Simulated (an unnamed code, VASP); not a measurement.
**Cs4In: VASP beside the unnamed code**

```
Cs In
1.0
     6.60288    0.00000    0.00000
     0.00000    6.60288    0.00000
     0.00000    0.00000    6.60288
Cs In
4 1
Direct
  0.24378 0.75622 0.75622
  0.75622 0.24378 0.75622
  0.75622 0.75622 0.24378
  0.24378 0.24378 0.24378
  0.00000 0.00000 0.00000
```

Change from the starting cell: species swapped into the SnI4 type (P-43m, No. 215).

Alike in both runs: task relaxation of cell and atoms; functional PBE; k mesh 4 × 4 × 4; occupations gaussian, width 0.1 eV; no spin polarisation.

|  | VASP | unnamed code |
| --- | --- | --- |
| version | VASP 6.6.1 | unnamed code |
| potentials or method | VASP PAW PBE potentials, release 64 (Cs_sv, In_d), cutoff 600 eV | scalar-relativistic, plane waves, PAW |
| valence electrons in the cell | 49 | 49 |

```tsv
	VASP	unnamed code	unnamed code less VASP
gap on the k mesh at the Fermi level, each at its own relaxed structure (eV)	none	none	-
relaxed volume (Å³/atom)	97.63	90.68	-6.947
relaxed length of the cell vector where the two differ most in proportion (Å)	7.874	7.682	-0.1914
```

A gap of «none» marks a metal or a gap that the smearing closes. One of these differences is far larger than is usual between the two programs; its cause wasn't traced.

Spin-orbit coupling is off throughout. Noted on VASP's run: the volume moved by over 15 %.

Cost of the runs:

|  | VASP | unnamed code |
| --- | --- | --- |
| wall time | not given | 67 s |
| run on | 1 core | 1 thread |
| processor | virtual AMD Turin | Arm Neoverse V1 |
| launch command | `mpirun -np 1 vasp_std > vasp.out` | `dft run input.yaml --threads 1 --pin off --max-ram 2560MiB --backend cpu --events-out ev --progress --plain --runs-dir out` |

Each run was timed once on a shared host, so it is rough. The unnamed code's time covers its whole relaxation, of 7 steps. The unnamed code was a development build.
